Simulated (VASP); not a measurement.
Here is a VASP 6.6.1 calculation.

File INCAR:

```
SYSTEM = SnO2
PREC     = Accurate       ! precision mode
ENCUT    = 600            ! plane-wave cutoff, eV
EDIFF    = 1E-6           ! SCF threshold, eV
ISMEAR   = -1             ! smearing method
SIGMA    = 0.05           ! smearing width, eV
LREAL    = .FALSE.        ! projectors in reciprocal space
LASPH    = .TRUE.         ! aspherical terms in the spheres
NELM     = 80             ! most SCF steps
ALGO     = Normal         ! electronic algorithm
ISIF     = 3              ! what is computed and relaxed
LWAVE    = .FALSE.        ! write WAVECAR
LCHARG   = .FALSE.        ! write CHGCAR
GGA      = B5             ! functional
ALDAX    = 1.0          
AGGAX    = 1.0          
AGGAC    = 1.0          
ALDAC    = 0.0          
IBRION   = 2              ! ionic algorithm
NSW      = 60             ! ionic steps
EDIFFG   = -0.01          ! ionic threshold
```

Contents of KPOINTS:

```
regular mesh
0
G
  10 10 10
  0 0 0
```

File POSCAR:

```
SnO2
1.0
    1.6170930752      0.9336291223      4.8005925840
   -1.6170930752      0.9336291223      4.8005925840
    0.0000000000     -1.8672582446      4.8005925840
Sn O
1 2
Direct
    0.5000000000      0.5000000000      0.5000000000
    0.7628300000      0.7628300000      0.7628300000
    0.2371700000      0.2371700000      0.2371700000
```

Potentials or basis: VASP PAW PBE potentials, release 64 (Sn_d, O).

Run with:

```bash
$ cat potpaw_PBE.64/Sn_d/POTCAR potpaw_PBE.64/O/POTCAR > POTCAR
$ mpirun -np 1 vasp_std > vasp.out
```

(1) Predict the relaxed cell.

(2) Predict the relaxed volume.

(3) Estimate the space group after relaxing (to 0.1 Å).

## Answers

(1) a = 5.418 Å, b = 5.418 Å, c = 5.418 Å, α = 35.26°, β = 35.26°, γ = 35.26°.

(2) 15.78 Å³/atom.

(3) R-3m (No. 166).

Caveat: the PAW data sets were made with another functional, which shifts forces and pressure a little.

Cost: the BLYP cell relaxation behind this (3 atoms in its input) took 23 min on one MPI rank of Intel Xeon 6975P-C (Granite Rapids). The host was shared with other jobs.
